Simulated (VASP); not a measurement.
# SnO2 in VASP: notebook

SnO2 is run at these levels: r2SCAN, PBE; tasks: single point.

Everything below comes from runs of VASP 6.6.1. Logs are shortened: lines on timing, memory, paths and dates and some standing lists are left out, and cuts for length are marked.

## (1) The cell of the first run

The cell holds a slab with vacuum, 3 atoms: a = 3.189 Å, b = 3.189 Å, c = 28.534 Å, α = 90.00°, β = 90.00°, γ = 120.00°.

## (2) Single point, r2SCAN

POSCAR reads:

```
SnO2
1.0
    3.1889330223      0.0000000000      0.0000000000
   -1.5944665111      2.7616970083      0.0000000000
    0.0000000000      0.0000000000     28.5336526072
Sn O
1 2
Direct
    0.0000000000      0.0000000000      0.3154170314
    0.3333333333      0.6666666667      0.3501534416
    0.6666666667      0.3333333333      0.2806806212
```

INCAR.step1 reads:

```
PREC = Accurate
ENCUT = 520
ISMEAR = 0
SIGMA = 0.01
LREAL = F
LASPH = T
NELM = 80
LDIPOL = T
IDIPOL = 3
DIPOL = 0.5 0.5 0.315
NBANDS = 20
GGA = PE
ALGO = Normal
EDIFF = 1E-4
LWAVE = T
LCHARG = F
```

INCAR.step2 reads:

```
PREC = Accurate
ENCUT = 520
EDIFF = 1E-6
ISMEAR = 0
SIGMA = 0.01
LREAL = F
LASPH = T
NELM = 80
ALGO = Normal
ISIF = 2
LWAVE = F
LCHARG = F
LDIPOL = T
IDIPOL = 3
DIPOL = 0.5 0.5 0.315
METAGGA = R2SCAN
LMIXTAU = T
NBANDS = 20
ISTART = 1
```

KPOINTS reads:

```
regular mesh
0
Gamma
  12 12 1
```

Potentials or basis: VASP PAW PBE potentials, release 64 (Sn_d, O).

Run with:

```console
cat potpaw_PBE.64/Sn_d/POTCAR potpaw_PBE.64/O/POTCAR > POTCAR
cp INCAR.step1 INCAR
mpirun -np 1 vasp_std > vasp.out
cp INCAR.step2 INCAR
mpirun -np 1 vasp_std > vasp.out
```

OUTCAR:

```text
PREC = Accurate
   ENCUT = 520
   EDIFF = 1E-6
   ISMEAR = 0
   LREAL = F
   LASPH = T
   NELM = 80
   ISIF = 2
   METAGGA = R2SCAN
   ISTART = 1

 ion  position               nearest neighbor table
   1  0.000  0.000  0.315-   2 2.09   3 2.09   2 2.09   3 2.09   2 2.09   3 2.09
   2  0.333  0.667  0.350-   1 2.09   1 2.09   1 2.09
   3  0.667  0.333  0.281-   1 2.09   1 2.09   1 2.09

  LATTYP: Found a hexagonal cell.
 ALAT       =     3.1889330223
 C/A-ratio  =     8.9477114783

  Lattice vectors:

 A1 = (   3.1889330223,   0.0000000000,   0.0000000000)
 A2 = (  -1.5944665111,   2.7616970083,   0.0000000000)
 A3 = (   0.0000000000,   0.0000000000,  28.5336526072)

Analysis of symmetry for initial positions (statically):
=====================================================================
 Subroutine PRICEL returns:
 Original cell was already a primitive cell.

 Routine SETGRP: Setting up the symmetry group for a
 hexagonal supercell.

 Subroutine GETGRP returns: Found 12 space group operations
 (whereof  6 operations were pure point group operations)
 out of a pool of 24 trial point group operations.

The static configuration has the point symmetry C_3v.
 The point group associated with its full space group is D_3d.

Analysis of symmetry for dynamics (positions and initial velocities):
=====================================================================
 Subroutine PRICEL returns:
 Original cell was already a primitive cell.

 Routine SETGRP: Setting up the symmetry group for a
 hexagonal supercell.

 Subroutine GETGRP returns: Found 12 space group operations
 (whereof  6 operations were pure point group operations)
 out of a pool of 24 trial point group operations.

The dynamic configuration has the point symmetry C_3v.
 The point group associated with its full space group is D_3d.

 Subroutine INISYM returns: Found 12 space group operations
 (whereof  6 operations are pure point group operations),
 and found     1 'primitive' translations

----------------------------------------------------------------------------------------

                                     Primitive cell

  volume of cell :     251.2921

  direct lattice vectors                    reciprocal lattice vectors
     3.188933022  0.000000000  0.000000000     0.313584510  0.181048101  0.000000000
    -1.594466511  2.761697008  0.000000000     0.000000000  0.362096203  0.000000000
     0.000000000  0.000000000 28.533652607     0.000000000  0.000000000  0.035046337

  length of vectors
     3.188933022  3.188933022 28.533652607     0.362096203  0.362096203  0.035046337

  position of ions in fractional coordinates (direct lattice)
     0.000000000  0.000000000  0.315417031
     0.333333333  0.666666667  0.350153442
     0.666666667  0.333333333  0.280680621

  ion indices of the primitive-cell ions
   primitive index   ion index
                 1           1
                 2           2
                 3           3

----------------------------------------------------------------------------------------

 KPOINTS: regular mesh

Automatic generation of k-mesh.
 Grid dimensions read from file:
 generate k-points for:   12   12    1

 Generating k-lattice:

  Cartesian coordinates                     Fractional coordinates (reciprocal lattice)
     0.026132043  0.015087342  0.000000000     0.083333333  0.000000000  0.000000000
     0.000000000  0.030174684  0.000000000     0.000000000  0.083333333  0.000000000
     0.000000000  0.000000000  0.035046337     0.000000000  0.000000000  1.000000000

  Length of vectors
     0.030174684  0.030174684  0.035046337

  Shift w.r.t. Gamma in fractional coordinates (k-lattice)
     0.000000000  0.000000000  0.000000000

 Subroutine IBZKPT returns following result:
 ===========================================

 Found     19 irreducible k-points:

 Following reciprocal coordinates:
            Coordinates               Weight
  0.000000  0.000000  0.000000      1.000000
  0.083333  0.000000  0.000000      6.000000
  0.166667  0.000000  0.000000      6.000000
  0.250000  0.000000  0.000000      6.000000
  0.333333  0.000000  0.000000      6.000000
  0.416667  0.000000  0.000000      6.000000
[... 11 lines left out ...]
  0.333333  0.250000  0.000000     12.000000
  0.333333  0.333333  0.000000      2.000000
   k-points           NKPTS =     19   k-points in BZ     NKDIM =     19   number of bands    NBANDS=     20
   number of dos      NEDOS =    301   number of ions     NIONS =      3
   total plane-waves  NPLWV = 124416
   dimension x,y,z NGX =    24 NGY =   24 NGZ =  216
   dimension x,y,z NGXF=    48 NGYF=   48 NGZF=  432
   ions per type =               1   2
   NGX,Y,Z   is equivalent  to a cutoff of  12.51, 12.51, 12.58 a.u.
   NGXF,Y,Z  is equivalent  to a cutoff of  25.02, 25.02, 25.17 a.u.
 SYSTEM =  unknown system
   PREC   = accura    normal or accurate (medium, high low for compatibility)
   ISTART =      1    job   : 0-new  1-cont  2-samecut
   ICHARG =      0    charge: 1-file 2-atom 10-const
   ISPIN  =      1    spin polarized calculation?
   LNONCOLLINEAR =      F non collinear calculations
   LSORBIT =      F    spin-orbit coupling
   LASPH  =      T    aspherical Exc in radial PAW
   ENCUT  =  520.0 eV  38.22 Ry    6.18 a.u.   5.93  5.93 53.05*2*pi/ulx,y,z
   NELM   =     80;   NELMIN=  2; NELMDL=  0     # of ELM steps
   EDIFF  = 0.1E-05   stopping-criterion for ELM
   LREAL  =      F    real-space projection
   EDIFFG = 0.1E-04   stopping-criterion for IOM
   NSW    =      0    number of steps for IOM
   IBRION =     -1    ionic relax: 0-MD 1-quasi-New 2-CG
   NFREE  =      0    steps in history (QN), initial steepest desc. (CG)
   ISIF   =      2    stress and relaxation
   ISYM   =      2    0-nonsym 1-usesym 2-fastsym
   POTIM  = 0.5000    time-step for ionic-motion
   TEBEG  =    0.0;   TEEND  =   0.0 temperature during run
   PSTRESS=    0.0 pullay stress
   NELECT =      26.0000    total number of electrons
   NUPDOWN=      -1.0000    fix difference up-down
   EMIN   =  10.00;   EMAX   =-10.00  energy-range for DOS
   EFERMI =   0.00;   METHOD = LEGACY
   ISMEAR =     0;   SIGMA  =   0.01  broadening in eV -4-tet -1-fermi 0-gaus
   EFERMI_NEDOS =   21; number of points for ismear=-14 and -15
   IALGO  =     38    algorithm
   IMIX   =      4    mixing-type and parameters
     AMIX     =   0.40;   BMIX     =  1.00
     AMIX_MAG =   1.60;   BMIX_MAG =  1.00
  volume/ion in A,a.u.               =      83.76       565.27
  Fermi-wavevector in a.u.,A,eV,Ry     =   0.768552  1.452352  8.036574  0.590672
  Thomas-Fermi vector in A             =   1.869349
   LORBIT       =      0    0 simple, 1 ext, 2 COOP (PROOUT), +10 PAW based schemes
   METAGGA = R2SCAN    functional components
   LHFCALC =     F    Hartree Fock is set to
   AEXX    =    0.0000 exact exchange contribution
   IVDW    =     0    specifies the selected vdW correction
   LEPSILON=     F    determine dielectric tensor
   LRPA    =     F    only Hartree local field effects (RPA)
 non-spin polarized calculation
 Gauss-broadening in eV      SIGMA  =   0.01
  energy-cutoff  :      520.00
  volume of cell :      251.29
 maximum number of plane-waves:      6815
 NGX is ok and might be reduce to    24
   NGX = 11   NGY = 11   NGZ =107

 dipolmoment           0.000000      0.000000      0.000000 electrons x Angstroem

 number of electron      25.9999994 magnetization

 dipolmoment           0.000000      0.000000     -0.000000 electrons x Angstroem

 Free energy of the ion-electron system (eV)
  ---------------------------------------------------
  ext. energy  EPLUGINS =         0.00000000
  ---------------------------------------------------
  free energy    TOTEN  =       -41.58168162 eV

  energy without entropy =      -41.58168162  energy(sigma->0) =      -41.58168162

 E-fermi :  -6.6525     XC(G=0):  -1.9722

 val. band max:       -6.7527691386   @ k =   0.2500   0.2500   0.0000
 cond. band min:      -3.3182750537   @ k =   0.0000   0.0000   0.0000
 fundamental gap:      3.4344940849
 Fermi energy:        -6.6525387511

 k-point     1 :       0.0000    0.0000    0.0000
  band No.  band energies     occupation
      1     -27.2360      2.00000
      2     -26.8730      2.00000
      3     -26.8730      2.00000
      4     -26.6103      2.00000
      5     -26.6103      2.00000
      6     -25.4984      2.00000
[... 12 lines left out ...]
     19       2.6044      0.00000
     20       3.0747      0.00000

 k-point     2 :       0.0833    0.0000    0.0000
  band No.  band energies     occupation
      1     -27.1943      2.00000
      2     -26.9607      2.00000
      3     -26.8572      2.00000
      4     -26.6277      2.00000
      5     -26.6100      2.00000
      6     -25.4646      2.00000
[... 12 lines left out ...]
     19       2.7444      0.00000
     20       3.1885      0.00000

 k-point     3 :       0.1667    0.0000    0.0000
  band No.  band energies     occupation
      1     -27.2414      2.00000
      2     -27.0258      2.00000
      3     -26.8179      2.00000
      4     -26.6555      2.00000
      5     -26.6049      2.00000
      6     -25.3531      2.00000
[... 12 lines left out ...]
     19       3.1650      0.00000
     20       3.4960      0.00000

 k-point     4 :       0.2500    0.0000    0.0000
  band No.  band energies     occupation
      1     -27.5078      2.00000
      2     -26.8852      2.00000
      3     -26.7789      2.00000
      4     -26.6757      2.00000
      5     -26.5820      2.00000
      6     -25.1541      2.00000
[... 314 lines left out ...]
 k-point    18 :       0.3333    0.2500    0.0000
  band No.  band energies     occupation
      1     -27.6852      2.00000
      2     -27.2942      2.00000
      3     -26.6850      2.00000
      4     -26.6196      2.00000
      5     -26.5705      2.00000
      6     -23.6315      2.00000
[... 12 lines left out ...]
     19       6.6601      0.00000
     20       7.1267      0.00000

 k-point    19 :       0.3333    0.3333    0.0000
  band No.  band energies     occupation
      1     -27.5142      2.00000
      2     -27.5142      2.00000
      3     -26.6344      2.00000
      4     -26.6344      2.00000
      5     -26.6062      2.00000
      6     -23.1258      2.00000
[... 12 lines left out ...]
     19       7.0876      0.00000
     20       7.0891      0.00000

------------------------ aborting loop because EDIFF is reached ----------------------------------------

 vacuum level on the upper side and lower side of the slab       (xc-potential included)        -0.006        -0.007

  FORCE on cell =-STRESS in cart. coord.  units (eV):
  Direction    XX          YY          ZZ          XY          YZ          ZX
  --------------------------------------------------------------------------------------
  -------------------------------------------------------------------------------------
  Total        0.3705621      0.3705621      0.1139028      0.0000000      0.0000000     -0.0000000
  in kB        2.3626142      2.3626142      0.7262166      0.0000000      0.0000000     -0.0000000
  external PRESSURE =       1.8171484 kB  Pullay stress =       0.0000000 kB

 VOLUME and BASIS-vectors are now :
 -----------------------------------------------------------------------------
  energy-cutoff  :      520.00
  volume of cell :      251.29
      direct lattice vectors                 reciprocal lattice vectors
     3.188933022  0.000000000  0.000000000     0.313584510  0.181048101  0.000000000
    -1.594466511  2.761697008  0.000000000     0.000000000  0.362096203  0.000000000
     0.000000000  0.000000000 28.533652607     0.000000000  0.000000000  0.035046337

 POSITION                                       TOTAL-FORCE (eV/Angst)
 -----------------------------------------------------------------------------------
      0.00000      0.00000      9.00000         0.000000     -0.000000     -0.000000
     -0.00000      1.84113      9.99116         0.000000      0.000000      0.088541
      1.59447      0.92057      8.00884        -0.000000      0.000000     -0.088541
 -----------------------------------------------------------------------------------
    total drift:                                0.000000     -0.000000     -0.001056

  FREE ENERGIE OF THE ION-ELECTRON SYSTEM (eV)
  ---------------------------------------------------
  free  energy   TOTEN  =       -41.5816816210 eV

  energy  without entropy=      -41.5816816210  energy(sigma->0) =      -41.58168162

 vacuum level on the upper side and lower side of the slab         1.970         1.971
```

Run time: 15 min. Hardware: 1 thread of Intel Xeon 8259CL, shared host; peak memory 0.43 GiB.

What came out:

```yaml
Free_energy: -41.5817 eV
Largest_force: 0.089 eV/Å
Band_gap_on_the_k_mesh: 3.43 eV (least direct gap 4.08 eV)
```

Forces in eV/Å, atoms in the order of the input:
```
Sn   0.000  0.000  0.000
O    0.000  0.000  0.089
O    0.000  0.000 -0.089
```

Caveat: the PAW data sets were made with another functional, which shifts forces and pressure a little; spin-orbit coupling is left out, which moves the levels of the heavy elements.

## (3) Single point, r2SCAN (strain +1.0%)

POSCAR reads:

```
SnO2
1.0
    3.2208223525      0.0000000000      0.0000000000
   -1.6104111762      2.7893139784      0.0000000000
    0.0000000000      0.0000000000     28.5336526072
Sn O
1 2
Direct
    0.0000000000      0.0000000000      0.3154170314
    0.3333333333      0.6666666667      0.3496468758
    0.6666666667      0.3333333333      0.2811871870
```

INCAR.step1 reads:

```
SYSTEM = SnO2
  PREC = Accurate
  ENCUT = 520
  ISMEAR = 0
  SIGMA = 0.01
  LREAL = .False.
  LASPH = .True.
  NELM = 60
  LDIPOL = .True.
  IDIPOL = 3
  DIPOL = 0.5 0.5 0.315
  NBANDS = 20
  GGA = PE
  ALGO = Normal
  EDIFF = 1E-4
  LWAVE = .True.
  LCHARG = .False.
```

INCAR.step2 reads:

```
SYSTEM = SnO2
  PREC = Accurate
  ENCUT = 520
  EDIFF = 1E-6
  ISMEAR = 0
  SIGMA = 0.01
  LREAL = .False.
  LASPH = .True.
  NELM = 60
  ALGO = Normal
  ISIF = 2
  LWAVE = .False.
  LCHARG = .False.
  LDIPOL = .True.
  IDIPOL = 3
  DIPOL = 0.5 0.5 0.315
  METAGGA = R2SCAN
  LMIXTAU = .True.
  NBANDS = 20
  ISTART = 1
```

KPOINTS reads:

```
regular mesh
0
Gamma
  12 12 1
  0 0 0
```

Potentials or basis: VASP PAW PBE potentials, release 64 (Sn_d, O).

Run with:

```console
cat potpaw_PBE.64/Sn_d/POTCAR potpaw_PBE.64/O/POTCAR > POTCAR
cp INCAR.step1 INCAR
mpirun -np 1 vasp_std > vasp.out
cp INCAR.step2 INCAR
mpirun -np 1 vasp_std > vasp.out
```

Wall time 14 min (1 thread of Intel Xeon 8259CL, shared host); peak memory 0.43 GiB.

Results (log left out):

| Quantity | Value |
| --- | --- |
| Free energy | -41.5775 eV |
| Largest force | 0.083 eV/Å |
| Band gap on the k mesh | 3.23 eV (least direct gap 3.88 eV) |

Forces in eV/Å, atoms in the order of the input:
```
Sn   0.000  0.000  0.000
O    0.000  0.000  0.083
O    0.000  0.000 -0.083
```

Levels at points of the mesh, in eV from the valence-band top:
```csv
k point,band 9,band 10,band 11,band 12,band 13,band 14,band 15,band 16,band 17,band 18
"(0.00, 0.00, 0.00)",-1.26,-1.26,-0.81,-0.81,-0.64,3.23,6.58,8.63,8.71,8.91
"(0.50, 0.00, 0.00)",-4.22,-3.07,-1.13,-0.36,-0.15,6.31,8.35,11.35,12.25,13.26
```

Caveat: the cell differs from its parent crystal (strain +1.0%); the PAW data sets were made with another functional, which shifts forces and pressure a little; spin-orbit coupling is left out, which moves the levels of the heavy elements.

## (4) Single point, PBE (uniaxial y strain +5.0%)

INCAR reads:

```
PREC = Accurate
ENCUT = 520
EDIFF = 1E-6
ISMEAR = -1
SIGMA = 0.02
LREAL = F
LASPH = T
NELM = 60
ALGO = Normal
ISIF = 2
LWAVE = F
LCHARG = F
LDIPOL = T
IDIPOL = 3
DIPOL = 0.5 0.5 0.315
GGA = PE
NBANDS = 20
```

KPOINTS reads:

```
Automatic mesh
0
Gamma
  12 12 1
```

POSCAR reads:

```
SnO2
1.0
    3.1889330223      0.0000000000      0.0000000000
   -1.5944665111      2.8997818587      0.0000000000
    0.0000000000      0.0000000000     28.5336526072
Sn O
1 2
Direct
    0.0000000000      0.0000000000      0.3154170314
    0.3343173320      0.6686346640      0.3489473286
    0.6656826680      0.3313653360      0.2818867342
```

Run with:

```console
cat potpaw_PBE.64/Sn_d/POTCAR potpaw_PBE.64/O/POTCAR > POTCAR
mpirun -np 1 vasp_std > vasp.out
```

Run time: 11 min. Hardware: 1 thread of Intel Xeon 8259CL, shared host; peak memory 0.52 GiB.

Results (log left out):

| Item | Value |
| --- | --- |
| Free energy | -18.1220 eV |
| Largest force | 0.541 eV/Å |
| Band gap on the k mesh | 2.38 eV (least direct gap 3.04 eV) |

Forces on the atoms (eV/Å):
```
Sn   0.000  0.000  0.000
O    0.000 -0.055  0.538
O    0.000  0.055 -0.538
```

Levels at points of the mesh, in eV from the valence-band top:
```
           k point  band 10  band 11  band 12  band 13  band 14  band 15  band 16  band 17
(0.00, 0.00, 0.00)    -1.30    -1.04    -0.84    -0.66     2.38     5.63     7.82     7.85
(0.50, 0.00, 0.00)    -3.24    -1.03    -0.49    -0.21     5.27     7.19    10.19    11.16
(0.00, 0.50, 0.00)    -2.91    -1.10    -0.32    -0.13     5.43     7.59     9.79    10.83
```

Caveat: the cell differs from its parent crystal (uniaxial y strain +5.0%); spin-orbit coupling is left out, which moves the levels of the heavy elements.

## (5) Overview

| level | cell | smearing | gap on the mesh (eV) | largest force (eV/Å) |
| --- | --- | --- | --- | --- |
| r2SCAN | a = 3.189, b = 3.189, c = 28.534 Å, angles 90.0, 90.0, 120.0°, 3 atoms, atomic positions A | gaussian 0.01 eV | 3.43 | 0.09 |
| r2SCAN | a = 3.221, b = 3.221, c = 28.534 Å, angles 90.0, 90.0, 120.0°, 3 atoms, atomic positions B | gaussian 0.01 eV | 3.23 | 0.08 |
| PBE | a = 3.189, b = 3.309, c = 28.534 Å, angles 90.0, 90.0, 118.8°, 3 atoms, atomic positions C | fermi-dirac 0.02 eV | 2.38 | 0.54 |

Alike in all rows: task single point; potentials or basis VASP PAW PBE potentials, release 64 (Sn_d, O); no spin polarisation; k mesh 12 × 12 × 1; cutoff (eV) 520.

Caveats: spin-orbit coupling is left out, which moves the levels of the heavy elements; the PAW data sets were made with another functional, which shifts forces and pressure a little (at least some runs).

Absolute energies hang on the potentials; compare differences alone.
